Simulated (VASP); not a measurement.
# Rb (Im-3m) in VASP: relaxation of cell and atoms with PBE+D3(BJ)

Aim: the relaxation of cell and atoms of Rb with PBE+D3(BJ).

Program: VASP 6.6.1. These are calculated values, not measurements. Logs are shortened: lines on timing, memory, paths and dates and some standing lists are left out, and cuts for length are marked.

## Step 1: The cell of the first run

It takes space group Im-3m (No. 229, cubic). Conventional cell: a = 5.670 Å, b = 5.670 Å, c = 5.670 Å, α = 90.00°, β = 90.00°, γ = 90.00°.

## Step 2: Relaxation of cell and atoms, PBE+D3(BJ)

The input, INCAR:

```
PREC = Accurate
ENCUT = 500
EDIFF = 1E-7
ISMEAR = 0
SIGMA = 0.1
LREAL = False
LASPH = True
NELM = 120
ALGO = Normal
ISIF = 3
LWAVE = False
LCHARG = False
GGA = PE
IVDW = 12
IBRION = 2
NSW = 70
EDIFFG = -0.005
GGA_COMPAT = False
NELMIN = 4
```

The input, KPOINTS:

```
Automatic mesh
0
Gamma
  10 10 10
```

The input, POSCAR:

```
Rb
1.0
   -2.8350110393      2.8350110393      2.8350110393
    2.8350110393     -2.8350110393      2.8350110393
    2.8350110393      2.8350110393     -2.8350110393
Rb
1
Direct
    0.0000000000      0.0000000000      0.0000000000
```

Potentials or basis: VASP PAW PBE potentials, release 64 (Rb_sv).

On the command line:

```bash
cat potpaw_PBE.64/Rb_sv/POTCAR > POTCAR
mpirun -np 1 vasp_std > vasp.out
```

OUTCAR:

```text
PREC = Accurate
   ENCUT = 500
   EDIFF = 1E-7
   ISMEAR = 0
   LREAL = False
   LASPH = True
   NELM = 120
   ISIF = 3
   GGA = PE
   IVDW = 12
   IBRION = 2
   NSW = 70
   EDIFFG = -0.005
   NELMIN = 4
 IVDW          = 12

 ion  position               nearest neighbor table
   1  0.000  0.000  0.000-

  LATTYP: Found a body centered cubic cell.
 ALAT       =     5.6700220786

  Lattice vectors:

 A1 = (  -2.8350110393,   2.8350110393,   2.8350110393)
 A2 = (   2.8350110393,  -2.8350110393,   2.8350110393)
 A3 = (   2.8350110393,   2.8350110393,  -2.8350110393)

Analysis of symmetry for initial positions (statically):
=====================================================================
 Subroutine PRICEL returns:
 Original cell was already a primitive cell.

 Routine SETGRP: Setting up the symmetry group for a
 body centered cubic supercell.

 Subroutine GETGRP returns: Found 48 space group operations
 (whereof 48 operations were pure point group operations)
 out of a pool of 48 trial point group operations.

The static configuration has the point symmetry O_h .

Analysis of symmetry for dynamics (positions and initial velocities):
=====================================================================
 Subroutine PRICEL returns:
 Original cell was already a primitive cell.

 Routine SETGRP: Setting up the symmetry group for a
 body centered cubic supercell.

 Subroutine GETGRP returns: Found 48 space group operations
 (whereof 48 operations were pure point group operations)
 out of a pool of 48 trial point group operations.

The dynamic configuration has the point symmetry O_h .

 Subroutine INISYM returns: Found 48 space group operations
 (whereof 48 operations are pure point group operations),
 and found     1 'primitive' translations

----------------------------------------------------------------------------------------

                                     Primitive cell

  volume of cell :      91.1432

  direct lattice vectors                    reciprocal lattice vectors
    -2.835011039  2.835011039  2.835011039     0.000000000  0.176366156  0.176366156
     2.835011039 -2.835011039  2.835011039     0.176366156  0.000000000  0.176366156
     2.835011039  2.835011039 -2.835011039     0.176366156  0.176366156  0.000000000

  length of vectors
     4.910383160  4.910383160  4.910383160     0.249419410  0.249419410  0.249419410

  position of ions in fractional coordinates (direct lattice)
     0.000000000  0.000000000  0.000000000

  ion indices of the primitive-cell ions
   primitive index   ion index
                 1           1

----------------------------------------------------------------------------------------

 KPOINTS: Automatic mesh

Automatic generation of k-mesh.
 Grid dimensions read from file:
 generate k-points for:   10   10   10

 Generating k-lattice:

  Cartesian coordinates                     Fractional coordinates (reciprocal lattice)
     0.000000000  0.017636616  0.017636616     0.100000000  0.000000000  0.000000000
     0.017636616  0.000000000  0.017636616     0.000000000  0.100000000  0.000000000
     0.017636616  0.017636616  0.000000000     0.000000000  0.000000000  0.100000000

  Length of vectors
     0.024941941  0.024941941  0.024941941

  Shift w.r.t. Gamma in fractional coordinates (k-lattice)
     0.000000000  0.000000000  0.000000000

 Subroutine IBZKPT returns following result:
 ===========================================

 Found     47 irreducible k-points:

 Following reciprocal coordinates:
            Coordinates               Weight
  0.000000  0.000000  0.000000      1.000000
  0.100000  0.000000  0.000000     12.000000
  0.200000  0.000000  0.000000     12.000000
  0.300000  0.000000  0.000000     12.000000
  0.400000  0.000000  0.000000     12.000000
  0.500000  0.000000  0.000000      6.000000
[... 16 lines left out ...]
  0.300000  0.300000  0.100000      8.000000
 -0.300000  0.300000  0.100000     24.000000
 [... further k-points ...]
   k-points           NKPTS =     47   k-points in BZ     NKDIM =     47   number of bands    NBANDS=      8
   number of dos      NEDOS =    301   number of ions     NIONS =      1
   total plane-waves  NPLWV =  46656
   dimension x,y,z NGX =    36 NGY =   36 NGZ =   36
   dimension x,y,z NGXF=    72 NGYF=   72 NGZF=   72
   ions per type =               1
   NGX,Y,Z   is equivalent  to a cutoff of  12.19, 12.19, 12.19 a.u.
   NGXF,Y,Z  is equivalent  to a cutoff of  24.38, 24.38, 24.38 a.u.
 SYSTEM =  unknown system
   PREC   = accura    normal or accurate (medium, high low for compatibility)
   ISTART =      0    job   : 0-new  1-cont  2-samecut
   ICHARG =      2    charge: 1-file 2-atom 10-const
   ISPIN  =      1    spin polarized calculation?
   LNONCOLLINEAR =      F non collinear calculations
   LSORBIT =      F    spin-orbit coupling
   LASPH  =      T    aspherical Exc in radial PAW
   ENCUT  =  500.0 eV  36.75 Ry    6.06 a.u.   8.95  8.95  8.95*2*pi/ulx,y,z
   NELM   =    120;   NELMIN=  4; NELMDL= -5     # of ELM steps
   EDIFF  = 0.1E-06   stopping-criterion for ELM
   LREAL  =      F    real-space projection
   EDIFFG = -.5E-02   stopping-criterion for IOM
   NSW    =     70    number of steps for IOM
   IBRION =      2    ionic relax: 0-MD 1-quasi-New 2-CG
   NFREE  =      1    steps in history (QN), initial steepest desc. (CG)
   ISIF   =      3    stress and relaxation
   ISYM   =      2    0-nonsym 1-usesym 2-fastsym
   POTIM  = 0.5000    time-step for ionic-motion
   TEBEG  =    0.0;   TEEND  =   0.0 temperature during run
   PSTRESS=    0.0 pullay stress
   NELECT =       9.0000    total number of electrons
   NUPDOWN=      -1.0000    fix difference up-down
   EMIN   =  10.00;   EMAX   =-10.00  energy-range for DOS
   EFERMI =   0.00;   METHOD = LEGACY
   ISMEAR =     0;   SIGMA  =   0.10  broadening in eV -4-tet -1-fermi 0-gaus
   EFERMI_NEDOS =   21; number of points for ismear=-14 and -15
   IALGO  =     38    algorithm
   IMIX   =      4    mixing-type and parameters
     AMIX     =   0.40;   BMIX     =  1.00
     AMIX_MAG =   1.60;   BMIX_MAG =  1.00
  volume/ion in A,a.u.               =      91.14       615.06
  Fermi-wavevector in a.u.,A,eV,Ry     =   0.756683  1.429924  7.790286  0.572570
  Thomas-Fermi vector in A             =   1.854860
   LORBIT       =      0    0 simple, 1 ext, 2 COOP (PROOUT), +10 PAW based schemes
   GGA     = PE    functional components
   LHFCALC =     F    Hartree Fock is set to
   AEXX    =    0.0000 exact exchange contribution
   IVDW    =    12    specifies the selected vdW correction
   LEPSILON=     F    determine dielectric tensor
   LRPA    =     F    only Hartree local field effects (RPA)
 conjugate gradient relaxation of ions
 non-spin polarized calculation
 Gauss-broadening in eV      SIGMA  =   0.10
  energy-cutoff  :      500.00
  volume of cell :       91.14
 maximum number of plane-waves:      2342
   NGX = 17   NGY = 17   NGZ = 17

--------------------------------------- Ionic step        1  -------------------------------------------

 number of electron       9.0000000 magnetization

 Free energy of the ion-electron system (eV)
  ---------------------------------------------------
  ext. energy  EPLUGINS =         0.00000000
  ---------------------------------------------------
  free energy    TOTEN  =        -0.93589634 eV

  energy without entropy =       -0.92968848  energy(sigma->0) =       -0.93279241

------------------------ aborting loop because EDIFF is reached ----------------------------------------

 Edisp (eV)   -0.10160

 E8    (eV) :    -0.0583

  FORCE on cell =-STRESS in cart. coord.  units (eV):
  Direction    XX          YY          ZZ          XY          YZ          ZX
  --------------------------------------------------------------------------------------
  -------------------------------------------------------------------------------------
  Total      -0.09886    -0.09886    -0.09886     0.00000     0.00000     0.00000
  in kB      -1.73776    -1.73776    -1.73776     0.00000     0.00000     0.00000
  external pressure =       -1.74 kB  Pullay stress =        0.00 kB

 VOLUME and BASIS-vectors are now :
 -----------------------------------------------------------------------------
  energy-cutoff  :      500.00
  volume of cell :       91.14
      direct lattice vectors                 reciprocal lattice vectors
    -2.835011039  2.835011039  2.835011039     0.000000000  0.176366156  0.176366156
     2.835011039 -2.835011039  2.835011039     0.176366156  0.000000000  0.176366156
     2.835011039  2.835011039 -2.835011039     0.176366156  0.176366156  0.000000000
[... 118 lines left out ...]
 POSITION                                       TOTAL-FORCE (eV/Angst)
 -----------------------------------------------------------------------------------
      2.73387      2.73387      2.73387         0.000000     -0.000000      0.000000
 -----------------------------------------------------------------------------------
    total drift:                                0.000000      0.000000     -0.000000

  FREE ENERGIE OF THE ION-ELECTRON SYSTEM (eV)
  ---------------------------------------------------
  free  energy   TOTEN  =        -1.0385844730 eV

  energy  without entropy=       -1.0322628251  energy(sigma->0) =       -1.03542365

--------------------------------------- Ionic step        5  -------------------------------------------

 number of electron       9.0000000 magnetization

 Free energy of the ion-electron system (eV)
  ---------------------------------------------------
  ext. energy  EPLUGINS =         0.00000000
  ---------------------------------------------------
  free energy    TOTEN  =        -0.93282714 eV

  energy without entropy =       -0.92658187  energy(sigma->0) =       -0.92970451

 E-fermi :   0.1527     XC(G=0):  -5.6099

 val. band max:        0.1503055030   @ k =  -0.3000   0.4000   0.2000
 cond. band min:       0.2339607737   @ k =  -0.4000   0.4000   0.2000
 fundamental gap:      0.0836552708
 Fermi energy:         0.1527221929

 k-point     1 :       0.0000    0.0000    0.0000
  band No.  band energies     occupation
      1     -28.7260      2.00000
      2     -12.7619      2.00000
      3     -12.7619      2.00000
      4     -12.7619      2.00000
      5      -1.9033      2.00000
      6       3.8809      0.00000
      7       3.8809      0.00000
      8       3.8809      0.00000

 k-point     2 :       0.1000    0.0000    0.0000
  band No.  band energies     occupation
      1     -28.7255      2.00000
      2     -12.7734      2.00000
      3     -12.7656      2.00000
      4     -12.7619      2.00000
      5      -1.7788      2.00000
      6       3.6852      0.00000
      7       3.7120      0.00000
      8       3.9978      0.00000
[... 221 lines left out ...]
 k-point    23 :       0.3000    0.3000    0.1000
  band No.  band energies     occupation
      1     -28.7201      2.00000
      2     -12.8353      2.00000
      3     -12.8353      2.00000
      4     -12.7861      2.00000
      5       1.3101      0.00000
      6       1.3101      0.00000
      7       1.4595      0.00000
      8       3.5973      0.00000

 k-point    24 :      -0.3000    0.3000    0.1000
  band No.  band energies     occupation
      1     -28.7219      2.00000
      2     -12.8377      2.00000
      3     -12.7914      2.00000
      4     -12.7707      2.00000
      5      -0.7460      2.00000
      6       2.2884      0.00000
      7       3.0846      0.00000
      8       3.9815      0.00000

 [... further k-points ...]

------------------------ aborting loop because EDIFF is reached ----------------------------------------

 Edisp (eV)   -0.10776

 E8    (eV) :    -0.0618

  FORCE on cell =-STRESS in cart. coord.  units (eV):
  Direction    XX          YY          ZZ          XY          YZ          ZX
  --------------------------------------------------------------------------------------
  -------------------------------------------------------------------------------------
  Total      -0.00132    -0.00132    -0.00132    -0.00000    -0.00000    -0.00000
  in kB      -0.02473    -0.02473    -0.02473    -0.00000    -0.00000    -0.00000
  external pressure =       -0.02 kB  Pullay stress =        0.00 kB

 VOLUME and BASIS-vectors are now :
 -----------------------------------------------------------------------------
  energy-cutoff  :      500.00
  volume of cell :       85.81
      direct lattice vectors                 reciprocal lattice vectors
    -2.778593005  2.778593005  2.778593005     0.000000000  0.179947189  0.179947189
     2.778593005 -2.778593005  2.778593005     0.179947189  0.000000000  0.179947189
     2.778593005  2.778593005 -2.778593005     0.179947189  0.179947189  0.000000000

 POSITION                                       TOTAL-FORCE (eV/Angst)
 -----------------------------------------------------------------------------------
      0.00000      0.00000      0.00000         0.000000      0.000000     -0.000000
 -----------------------------------------------------------------------------------
    total drift:                               -0.000000      0.000000      0.000000

  FREE ENERGIE OF THE ION-ELECTRON SYSTEM (eV)
  ---------------------------------------------------
  free  energy   TOTEN  =        -1.0405870963 eV

  energy  without entropy=       -1.0343418247  energy(sigma->0) =       -1.03746446

 reached required accuracy - stopping structural energy minimisation
```

It took 54 s on 1 thread of Intel Xeon (Emerald Rapids), shared host; peak memory 0.23 GiB.

What came out:

```
Free energy                           : -1.0406 eV
Relaxed volume                        : 85.81 Å³/atom
Relaxed cell                          : a = 4.813 Å, b = 4.813 Å, c = 4.813 Å, α = 109.47°, β = 109.47°, γ = 109.47°
Space group after relaxing (to 0.1 Å) : Im-3m (No. 229)
Energy gained by relaxing             : 3.1 meV/atom
Ionic steps                           : 5
Pressure after relaxing               : 0.0 GPa
Band gap on the k mesh                : zero (an odd number of electrons rules out a gap without spin polarisation)
Dispersion energy per atom            : -0.108 eV
```

The path:
```
step  energy change (eV)  largest force (eV/Å)  pressure (GPa)  volume (Å³)
   1              0.0000                0.0000           -0.17        91.14
   2             -0.0013                0.0000           -0.14        89.85
   3             -0.0029                0.0000           -0.05        87.08
   4             -0.0011                0.0000            0.17        81.73
   5             -0.0031                0.0000            0.00        85.81
```

Final structure:
```
CELL_PARAMETERS angstrom
-2.77859 2.77859 2.77859
2.77859 -2.77859 2.77859
2.77859 2.77859 -2.77859
ATOMIC_POSITIONS crystal
Rb 0.00000 0.00000 0.00000
```

The gap in the log of VASP goes by the Fermi energy; the results here count the filled bands.